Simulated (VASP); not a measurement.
**Si54Ag (a cell with a defect): single point with PBE**

System: Si54Ag (a cell with a defect).

```
Si Ag
1.0
    -8.20514    0.00000    8.20514
    -8.20514   -8.20514    0.00000
     0.00000   -8.20514    8.20514
Si Ag
54 1
Direct
  0.25285 0.91967 0.25273
  0.25325 0.58006 0.25318
  0.25293 0.24109 0.25281
  0.25301 0.91983 0.57388
  0.25073 0.58257 0.58336
  0.25073 0.24999 0.58334
  0.25329 0.91988 0.91318
  0.25335 0.58025 0.91322
  0.25072 0.25008 0.91581
  0.57404 0.91982 0.25288
  0.58342 0.58257 0.25067
  0.58340 0.25000 0.25067
  0.58338 0.91734 0.58332
  0.58340 0.58261 0.58334
  0.58338 0.24999 0.58331
  0.58346 0.91734 0.91581
  0.58392 0.58316 0.91648
  0.58345 0.25008 0.91582
  0.91330 0.91987 0.25321
  0.91335 0.58021 0.25327
  0.91589 0.25007 0.25067
  0.91590 0.91734 0.58338
  0.91655 0.58316 0.58384
  0.91591 0.25007 0.58337
  0.91344 0.92002 0.91327
  0.91656 0.58318 0.91649
  0.91655 0.25052 0.91648
  0.16531 0.16799 0.16522
  0.17111 0.83769 0.17102
  0.17126 0.48647 0.17115
  0.16537 0.16811 0.50111
  0.16535 0.83203 0.50105
  0.16586 0.49943 0.50196
  0.16583 0.16863 0.83276
  0.17131 0.83808 0.81924
  0.16583 0.49946 0.83277
  0.50123 0.16810 0.16528
  0.50117 0.83202 0.16526
  0.50204 0.49943 0.16578
  0.50021 0.16681 0.50015
  0.50129 0.83210 0.50116
  0.50021 0.49951 0.50015
  0.50022 0.16683 0.83281
  0.50203 0.83244 0.83276
  0.50206 0.49945 0.83277
  0.83283 0.16864 0.16577
  0.81940 0.83806 0.17119
  0.83284 0.49946 0.16577
  0.83287 0.16683 0.50016
  0.83282 0.83245 0.50196
  0.83283 0.49945 0.50199
  0.83282 0.16871 0.83276
  0.83283 0.83243 0.83276
  0.83341 0.50000 0.83333
  0.08298 0.75018 0.08277
```

```yaml
Program: VASP 6.6.1
Task: single point
Functional: PBE
Potentials_or_basis: VASP PAW PBE potentials, release 64 (Si, Ag)
Cutoff: 520 eV
k_mesh: 2 × 2 × 2
Occupations: gaussian, width 0.02 eV
Spin: no spin polarisation
```

The largest force is 0.014 eV/Å.

Forces on the atoms (eV/Å):
```
Si   0.002  0.002  0.000
Si   0.000  0.000  0.003
Si  -0.004 -0.005  0.000
Si   0.003 -0.004  0.004
Si   0.003  0.006  0.001
Si  -0.005 -0.004  0.001
Si   0.001 -0.003  0.002
Si   0.005 -0.002  0.003
Si  -0.004  0.005  0.000
Si  -0.003  0.002  0.004
Si   0.006  0.004  0.002
Si  -0.005 -0.005  0.002
Si  -0.003 -0.002  0.004
Si   0.002  0.003  0.003
Si   0.000  0.000 -0.002
Si  -0.002 -0.002 -0.005
Si   0.001 -0.002  0.002
Si   0.002  0.002 -0.004
Si  -0.002  0.001  0.001
Si  -0.003  0.003  0.001
Si   0.005 -0.003 -0.002
Si  -0.001 -0.001 -0.005
Si  -0.002  0.001  0.002
Si   0.001  0.001 -0.004
Si   0.003 -0.002  0.001
Si   0.002  0.001  0.002
Si  -0.001 -0.002  0.003
Si  -0.001  0.000  0.005
Si  -0.009 -0.009  0.005
Si   0.007  0.007  0.001
Si   0.002  0.000  0.001
Si  -0.001 -0.002  0.001
Si   0.000  0.002 -0.001
Si   0.000  0.005 -0.002
Si  -0.007  0.008 -0.003
Si  -0.004  0.000 -0.001
Si   0.002  0.001  0.000
Si  -0.001 -0.002  0.001
Si   0.003 -0.001  0.000
Si   0.000 -0.001  0.000
Si   0.001 -0.001  0.004
Si   0.000  0.000  0.000
Si   0.000  0.000  0.000
Si  -0.001  0.004 -0.006
Si  -0.004  0.002 -0.005
Si   0.005  0.000 -0.001
Si   0.007 -0.005 -0.002
Si   0.000 -0.004  0.000
Si   0.000  0.000  0.000
Si   0.003  0.000 -0.006
Si   0.001 -0.002 -0.005
Si   0.000  0.002 -0.002
Si  -0.002 -0.001 -0.001
Si   0.001  0.001 -0.002
Ag   0.000 -0.003  0.004
```

Levels at points of the mesh, in eV from the Fermi level:
| k point | band 111 | band 112 | band 113 | band 114 | band 115 | band 116 |
| --- | --- | --- | --- | --- | --- | --- |
| (0.00, 0.00, 0.00) | -0.09 | -0.09 | -0.09 | 0.25 | 0.67 | 0.67 |
| (0.50, 0.00, 0.00) | -0.55 | -0.48 | -0.48 | 0.70 | 0.98 | 0.98 |
| (0.00, 0.50, 0.00) | -0.55 | -0.48 | -0.48 | 0.70 | 0.98 | 0.98 |
| (0.00, 0.00, 0.50) | -0.55 | -0.48 | -0.48 | 0.70 | 0.98 | 0.98 |
| (0.50, 0.50, 0.50) | -0.55 | -0.48 | -0.48 | 0.69 | 0.98 | 0.98 |
| (0.50, 0.50, 0.00) | -0.65 | -0.65 | -0.42 | 0.54 | 0.67 | 1.50 |
| (0.00, 0.50, 0.50) | -0.65 | -0.65 | -0.42 | 0.54 | 0.67 | 1.50 |
| (0.50, 0.00, 0.50) | -0.65 | -0.65 | -0.42 | 0.54 | 0.67 | 1.50 |

It took 4.1 min on 1 × NVIDIA H100 80GB with 1 thread of AMD EPYC 7R13 Processor (Zen 3), with other jobs on the host, peak memory 2.3 GiB.

Caveat: the cell carries a net charge on a neutralising background, which shifts energy and pressure; the cell is charged against a uniform background, so pressure and absolute levels hang on convention.
